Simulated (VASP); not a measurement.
# ZrO2 (P4_2/nmc) in VASP: further runs

The runs below take ZrO2 through dielectric tensor, with r2SCAN.

All numbers are computed with VASP 6.6.1; they aren't measurements. Logs are shortened: lines on timing, memory, paths and dates and some standing lists are left out, and cuts for length are marked.

## (1) The cell of the first run

The structure is tetragonal, space group P4_2/nmc (No. 137). Conventional cell: a = 3.601 Å, b = 3.601 Å, c = 5.384 Å, α = 90.00°, β = 90.00°, γ = 90.00°. Zr (site symmetry -4m2) has 8 O at 2.07 to 2.46 Å within 2.7 Å. O (site symmetry 2mm) has 4 Zr at 2.07 to 2.46 Å and 6 O at 2.63 to 2.69 Å within 2.7 Å.

## (2) Dielectric tensor, r2SCAN (uniaxial z strain +3.0%)

Contents of INCAR:

```
SYSTEM = ZrO2
ALGO     = Normal         ! electronic algorithm
EDIFF    = 1E-8           ! SCF threshold, eV
ENCUT    = 580            ! plane-wave cutoff, eV
GGA_COMPAT= .FALSE.      
ISIF     = 2              ! what is computed and relaxed
ISMEAR   = 0              ! smearing method
KPAR     = 4            
LASPH    = .TRUE.         ! aspherical terms in the spheres
LCALCEPS = .TRUE.       
LCHARG   = .FALSE.        ! write CHGCAR
LMIXTAU  = .TRUE.       
LREAL    = .FALSE.        ! projectors in reciprocal space
LWAVE    = .FALSE.        ! write WAVECAR
METAGGA  = R2SCAN         ! meta-GGA
NELM     = 120            ! most SCF steps
PREC     = Accurate       ! precision mode
SIGMA    = 0.01           ! smearing width, eV
```

Contents of KPOINTS:

```
k-points
0
G
  6 6 4
  0 0 0
```

Contents of POSCAR:

```
ZrO2
1.0
    3.6010285391      0.0000000000      0.0000000000
    0.0000000000      3.6010285391      0.0000000000
    0.0000000000      0.0000000000      5.3839746089
Zr O
2 4
Direct
    0.0000000000      0.0000000000      0.0000000000
    0.5000000000      0.5000000000      0.5000000000
    0.0000000000      0.5000000000      0.3120932454
    0.0000000000      0.5000000000      0.8120932454
    0.5000000000      0.0000000000      0.6879067546
    0.5000000000      0.0000000000      0.1879067546
```

Potentials or basis: VASP PAW PBE potentials, release 64 (Zr_sv, O).

Launch:

```sh
> cat potpaw_PBE.64/Zr_sv/POTCAR potpaw_PBE.64/O/POTCAR > POTCAR
> mpirun -np 4 vasp_std > vasp.out
```

OUTCAR:

```text
SYSTEM = ZrO2
   EDIFF = 1E-8
   ENCUT = 580
   ISIF = 2
   ISMEAR = 0
   LASPH = .TRUE.
   LREAL = .FALSE.
   METAGGA = R2SCAN
   NELM = 120
   PREC = Accurate

 ion  position               nearest neighbor table
   1  0.000  0.000  0.000-   4 2.07   6 2.07   4 2.07   6 2.07   3 2.46   5 2.46   5 2.46   3 2.46
                             2 3.71   2 3.71   2 3.71   2 3.71   2 3.71   2 3.71   2 3.71   2 3.71
   2  0.500  0.500  0.500-   3 2.07   5 2.07   5 2.07   3 2.07   4 2.46   6 2.46   6 2.46   4 2.46
                             1 3.71   1 3.71   1 3.71   1 3.71   1 3.71   1 3.71   1 3.71   1 3.71
   3  0.000  0.500  0.312-   2 2.07   2 2.07   1 2.46   1 2.46
   4  0.000  0.500  0.812-   1 2.07   1 2.07   2 2.46   2 2.46
   5  0.500  0.000  0.688-   2 2.07   2 2.07   1 2.46   1 2.46
   6  0.500  0.000  0.188-   1 2.07   1 2.07   2 2.46   2 2.46

  LATTYP: Found a simple tetragonal cell.
 ALAT       =     3.6010285391
 C/A-ratio  =     1.4951213384

  Lattice vectors:

 A1 = (   3.6010285391,   0.0000000000,   0.0000000000)
 A2 = (   0.0000000000,   3.6010285391,   0.0000000000)
 A3 = (   0.0000000000,   0.0000000000,   5.3839746089)

Analysis of symmetry for initial positions (statically):
=====================================================================
 Subroutine PRICEL returns:
 Original cell was already a primitive cell.

 Routine SETGRP: Setting up the symmetry group for a
 simple tetragonal supercell.

 Subroutine GETGRP returns: Found 16 space group operations
 (whereof  8 operations were pure point group operations)
 out of a pool of 16 trial point group operations.

The static configuration has the point symmetry D_2d.
 The point group associated with its full space group is D_4h.

Analysis of symmetry for dynamics (positions and initial velocities):
=====================================================================
 Subroutine PRICEL returns:
 Original cell was already a primitive cell.

 Routine SETGRP: Setting up the symmetry group for a
 simple tetragonal supercell.

 Subroutine GETGRP returns: Found 16 space group operations
 (whereof  8 operations were pure point group operations)
 out of a pool of 16 trial point group operations.

The dynamic configuration has the point symmetry D_2d.
 The point group associated with its full space group is D_4h.

 Subroutine INISYM returns: Found 16 space group operations
 (whereof  8 operations are pure point group operations),
 and found     1 'primitive' translations

[... 903 lines left out ...]

 [... further k-points ...]

------------------------ aborting loop because EDIFF is reached ----------------------------------------

            Ionic dipole moment: p[ion]=(   -43.21234   -43.21234   -32.30385 ) |e| Angst

 Total electronic dipole moment: p[elc]=(     0.00000     0.00000     0.01385 ) |e| Angst

 MACROSCOPIC STATIC DIELECTRIC TENSOR (including local field effects)
 ------------------------------------------------------
           5.213829     0.000000     0.000000
           0.000000     5.213829     0.000000
           0.000000     0.000000     4.589791
 ------------------------------------------------------

 PIEZOELECTRIC TENSOR (including local field effects) (e Angst)
          XX          YY          ZZ          XY          YZ          ZX
  --------------------------------------------------------------------------------
  x    -0.00000    -0.00000     0.00000     0.00000     0.00000     0.00000
  y     0.00000    -0.00000    -0.00000     0.00000     0.00000     0.00000
  z     0.00000     0.00000     0.00000     0.00000     0.00000     0.00000

 PIEZOELECTRIC TENSOR (including local field effects) (C/m^2)
          XX          YY          ZZ          XY          YZ          ZX
  --------------------------------------------------------------------------------
  x    -0.00000    -0.00000     0.00000     0.00000     0.00000     0.00000
  y     0.00000    -0.00000    -0.00000     0.00000     0.00000     0.00000
  z     0.00000     0.00000     0.00000     0.00000     0.00000     0.00000

 BORN EFFECTIVE CHARGES (including local field effects) (in |e|, cummulative output)
 ---------------------------------------------------------------------------------
 ion    1
    1     5.70769     0.00000     0.00000
    2     0.00000     5.70769     0.00000
    3     0.00000     0.00000     4.75167
 ion    2
    1     5.70769     0.00000     0.00000
    2     0.00000     5.70769     0.00000
    3     0.00000     0.00000     4.75167
 ion    3
    1    -3.78639     0.00000     0.00000
    2     0.00000    -1.92129     0.00000
    3     0.00000     0.00000    -2.37583
 ion    4
    1    -1.92129     0.00000     0.00000
    2     0.00000    -3.78639     0.00000
    3     0.00000     0.00000    -2.37583
 ion    5
    1    -1.92129     0.00000     0.00000
    2     0.00000    -3.78639     0.00000
    3     0.00000     0.00000    -2.37583
 ion    6
    1    -3.78639     0.00000     0.00000
    2     0.00000    -1.92129     0.00000
    3     0.00000     0.00000    -2.37583

  FORCE on cell =-STRESS in cart. coord.  units (eV):
  Direction    XX          YY          ZZ          XY          YZ          ZX
  --------------------------------------------------------------------------------------
  -------------------------------------------------------------------------------------
  Total       -0.5781572     -0.5781572     -3.2362223      0.0000000      0.0000000      0.0000000
  in kB      -13.2678457    -13.2678457    -74.2664735      0.0000000      0.0000000      0.0000000
  external PRESSURE =     -33.6007216 kB  Pullay stress =       0.0000000 kB

 VOLUME and BASIS-vectors are now :
 -----------------------------------------------------------------------------
  energy-cutoff  :      580.00
  volume of cell :       69.82
      direct lattice vectors                 reciprocal lattice vectors
     3.601028539  0.000000000  0.000000000     0.277698438  0.000000000  0.000000000
     0.000000000  3.601028539  0.000000000     0.000000000  0.277698438  0.000000000
     0.000000000  0.000000000  5.383974609     0.000000000  0.000000000  0.185736389

 POSITION                                       TOTAL-FORCE (eV/Angst)
 -----------------------------------------------------------------------------------
      0.00000      0.00000      0.00000        -0.000000      0.000000      0.000000
      1.80051      1.80051      2.69199        -0.000000     -0.000000      0.000000
      0.00000      1.80051      1.68030         0.000000      0.000000     -0.025853
      0.00000      1.80051      4.37229        -0.000000      0.000000     -0.025853
      1.80051      0.00000      3.70367         0.000000      0.000000      0.025853
      1.80051      0.00000      1.01169        -0.000000      0.000000      0.025853
 -----------------------------------------------------------------------------------
    total drift:                                0.000000      0.000000      0.000000

  FREE ENERGIE OF THE ION-ELECTRON SYSTEM (eV)
  ---------------------------------------------------
  free  energy   TOTEN  =       -91.8421150716 eV

  energy  without entropy=      -91.8421150716  energy(sigma->0) =      -91.84211507
```

It took 28 min on 4 MPI ranks of Intel Xeon Platinum 8175M at 2.50GHz (Skylake/Cascade Lake), shared host; peak memory 0.55 GiB.

Results:

| Quantity | Value |
| --- | --- |
| Band gap on the k mesh | 4.68 eV (least direct gap 4.73 eV) |
| Electronic dielectric tensor (diagonal) | 5.21, 5.21, 4.59 |
| Born charges (mean of the diagonal) | Zr +5.39; O -2.69 e |

Electronic dielectric tensor:
```
5.21 0.00 0.00
0.00 5.21 0.00
0.00 0.00 4.59
```

Born effective charge tensors (e):
atom 1, Zr
```
5.71 0.00 0.00
0.00 5.71 0.00
0.00 0.00 4.75
```
atom 2, Zr
```
5.71 0.00 0.00
0.00 5.71 0.00
0.00 0.00 4.75
```
atom 3, O
```
-3.79  0.00  0.00
 0.00 -1.92  0.00
 0.00  0.00 -2.38
```
atom 4, O
```
-1.92  0.00  0.00
 0.00 -3.79  0.00
 0.00  0.00 -2.38
```
atom 5, O
```
-1.92  0.00  0.00
 0.00 -3.79  0.00
 0.00  0.00 -2.38
```
atom 6, O
```
-3.79  0.00  0.00
 0.00 -1.92  0.00
 0.00  0.00 -2.38
```

Dipole moments of the cell (e·Å, modulo the quantum): ionic -43.212, -43.212, -32.304; electronic 0.000, 0.000, 0.014

Caveat: the cell differs from its parent crystal (uniaxial z strain +3.0%); the PAW data sets were made with another functional, which shifts forces and pressure a little.

## (3) Dielectric tensor, r2SCAN (uniaxial z strain +1.0%)

Contents of INCAR:

```
ALGO = Normal
EDIFF = 1E-8
ENCUT = 580
GGA_COMPAT = F
ISIF = 2
ISMEAR = 0
KPAR = 4
LASPH = T
LCALCEPS = T
LCHARG = F
LMIXTAU = T
LREAL = F
LWAVE = F
METAGGA = R2SCAN
NELM = 120
PREC = Accurate
SIGMA = 0.01
```

Contents of KPOINTS:

```
k-points
0
Gamma
  6 6 4
```

Contents of POSCAR:

```
ZrO2
1.0
    3.6010285391      0.0000000000      0.0000000000
    0.0000000000      3.6010285391      0.0000000000
    0.0000000000      0.0000000000      5.2794314126
Zr O
2 4
Direct
    0.0000000000      0.0000000000      0.0000000000
    0.5000000000      0.5000000000      0.5000000000
    0.0000000000      0.5000000000      0.3063311132
    0.0000000000      0.5000000000      0.8063311132
    0.5000000000      0.0000000000      0.6936688868
    0.5000000000      0.0000000000      0.1936688868
```

Potentials or basis: VASP PAW PBE potentials, release 64 (Zr_sv, O).

Launch:

```sh
> cat potpaw_PBE.64/Zr_sv/POTCAR potpaw_PBE.64/O/POTCAR > POTCAR
> mpirun -np 4 vasp_std > vasp.out
```

OUTCAR:

```text
EDIFF = 1E-8
   ENCUT = 580
   ISIF = 2
   ISMEAR = 0
   LASPH = T
   LREAL = F
   METAGGA = R2SCAN
   NELM = 120
   PREC = Accurate

 ion  position               nearest neighbor table
   1  0.000  0.000  0.000-   4 2.07   6 2.07   4 2.07   6 2.07   3 2.42   5 2.42   5 2.42   3 2.42
                             2 3.67   2 3.67   2 3.67   2 3.67   2 3.67   2 3.67   2 3.67   2 3.67
   2  0.500  0.500  0.500-   3 2.07   5 2.07   5 2.07   3 2.07   4 2.42   6 2.42   6 2.42   4 2.42
                             1 3.67   1 3.67   1 3.67   1 3.67   1 3.67   1 3.67   1 3.67   1 3.67
   3  0.000  0.500  0.306-   2 2.07   2 2.07   1 2.42   1 2.42
   4  0.000  0.500  0.806-   1 2.07   1 2.07   2 2.42   2 2.42
   5  0.500  0.000  0.694-   2 2.07   2 2.07   1 2.42   1 2.42
   6  0.500  0.000  0.194-   1 2.07   1 2.07   2 2.42   2 2.42

  LATTYP: Found a simple tetragonal cell.
 ALAT       =     3.6010285391
 C/A-ratio  =     1.4660898561

  Lattice vectors:

 A1 = (   3.6010285391,   0.0000000000,   0.0000000000)
 A2 = (   0.0000000000,   3.6010285391,   0.0000000000)
 A3 = (   0.0000000000,   0.0000000000,   5.2794314126)

Analysis of symmetry for initial positions (statically):
[... 974 lines left out ...]
 ion    2
    1     5.71319     0.00000     0.00000
    2     0.00000     5.71319     0.00000
    3     0.00000     0.00000     4.82888
 ion    3
    1    -3.70715     0.00000     0.00000
    2     0.00000    -2.00604     0.00000
    3     0.00000     0.00000    -2.41444
 ion    4
    1    -2.00604     0.00000     0.00000
    2     0.00000    -3.70715     0.00000
    3     0.00000     0.00000    -2.41444
 ion    5
    1    -2.00604     0.00000     0.00000
    2     0.00000    -3.70715     0.00000
    3     0.00000     0.00000    -2.41444
 ion    6
    1    -3.70715     0.00000     0.00000
    2     0.00000    -2.00604     0.00000
    3     0.00000     0.00000    -2.41444

  FORCE on cell =-STRESS in cart. coord.  units (eV):
  Direction    XX          YY          ZZ          XY          YZ          ZX
  --------------------------------------------------------------------------------------
  -------------------------------------------------------------------------------------
  Total       -0.1060908     -0.1060908     -1.1080659      0.0000000      0.0000000      0.0000000
  in kB       -2.4828354     -2.4828354    -25.9319921      0.0000000      0.0000000      0.0000000
  external PRESSURE =     -10.2992210 kB  Pullay stress =       0.0000000 kB

 VOLUME and BASIS-vectors are now :
 -----------------------------------------------------------------------------
  energy-cutoff  :      580.00
  volume of cell :       68.46
      direct lattice vectors                 reciprocal lattice vectors
     3.601028539  0.000000000  0.000000000     0.277698438  0.000000000  0.000000000
     0.000000000  3.601028539  0.000000000     0.000000000  0.277698438  0.000000000
     0.000000000  0.000000000  5.279431413     0.000000000  0.000000000  0.189414337

 POSITION                                       TOTAL-FORCE (eV/Angst)
 -----------------------------------------------------------------------------------
      0.00000      0.00000      0.00000        -0.000000     -0.000000      0.000000
      1.80051      1.80051      2.63972         0.000000     -0.000000      0.000000
      0.00000      1.80051      1.61725        -0.000000      0.000000     -0.030108
      0.00000      1.80051      4.25697        -0.000000     -0.000000     -0.030108
      1.80051      0.00000      3.66218         0.000000     -0.000000      0.030108
      1.80051      0.00000      1.02246         0.000000     -0.000000      0.030108
 -----------------------------------------------------------------------------------
    total drift:                                0.000000      0.000000      0.000000

  FREE ENERGIE OF THE ION-ELECTRON SYSTEM (eV)
  ---------------------------------------------------
  free  energy   TOTEN  =       -91.8854010606 eV

  energy  without entropy=      -91.8854010606  energy(sigma->0) =      -91.88540106
```

OSZICAR:

```text
N       E                     dE             d eps       ncg     rms          rms(c)
DAV:   1     0.452342820710E+03    0.45234E+03   -0.30199E+04  1680   0.195E+03
[... 13 lines left out ...]
DMP:   9    -0.918854006568E+02   -0.45595E-06   -0.29805E-06   840   0.356E-06   0.749E-06
DMP:  10    -0.918854008737E+02   -0.21700E-06   -0.13822E-06   840   0.169E-06   0.340E-06
DMP:  11    -0.918854009720E+02   -0.98256E-07   -0.64495E-07   840   0.850E-07   0.147E-06
DMP:  12    -0.918854010178E+02   -0.45779E-07   -0.32281E-07   840   0.457E-07   0.674E-07
DMP:  13    -0.918854010407E+02   -0.22931E-07   -0.17277E-07   840   0.251E-07   0.349E-07
DMP:  14    -0.918854010534E+02   -0.12719E-07   -0.97098E-08   840   0.139E-07   0.200E-07
DMP:  15    -0.918854010606E+02   -0.71741E-08   -0.55128E-08   840   0.762E-08   0.119E-07
   1 F= -.91885401E+02 E0= -.91885401E+02  d E =-.178735-113
```

Wall time 11 min (4 MPI ranks of Intel Xeon Platinum 8488C (Sapphire Rapids), shared host); peak memory 0.55 GiB.

What came out:

```yaml
Band_gap_on_the_k_mesh: 4.64 eV (least direct gap 4.71 eV)
Electronic_dielectric_tensor_diagonal: 5.25, 5.25, 4.65
Born_charges_mean_of_the_diagonal: Zr +5.42; O -2.71 e
```

Electronic dielectric tensor:
```
5.25 0.00 0.00
0.00 5.25 0.00
0.00 0.00 4.65
```

Born effective charge tensors (e):
atom 1, Zr
```
5.71 0.00 0.00
0.00 5.71 0.00
0.00 0.00 4.83
```
atom 2, Zr
```
5.71 0.00 0.00
0.00 5.71 0.00
0.00 0.00 4.83
```
atom 3, O
```
-3.71  0.00  0.00
 0.00 -2.01  0.00
 0.00  0.00 -2.41
```
atom 4, O
```
-2.01  0.00  0.00
 0.00 -3.71  0.00
 0.00  0.00 -2.41
```
atom 5, O
```
-2.01  0.00  0.00
 0.00 -3.71  0.00
 0.00  0.00 -2.41
```
atom 6, O
```
-3.71  0.00  0.00
 0.00 -2.01  0.00
 0.00  0.00 -2.41
```

Dipole moments of the cell (e·Å, modulo the quantum): ionic -43.212, -43.212, -31.677; electronic 0.000, 0.000, 0.014

Caveat: the cell differs from its parent crystal (uniaxial z strain +1.0%); the PAW data sets were made with another functional, which shifts forces and pressure a little.
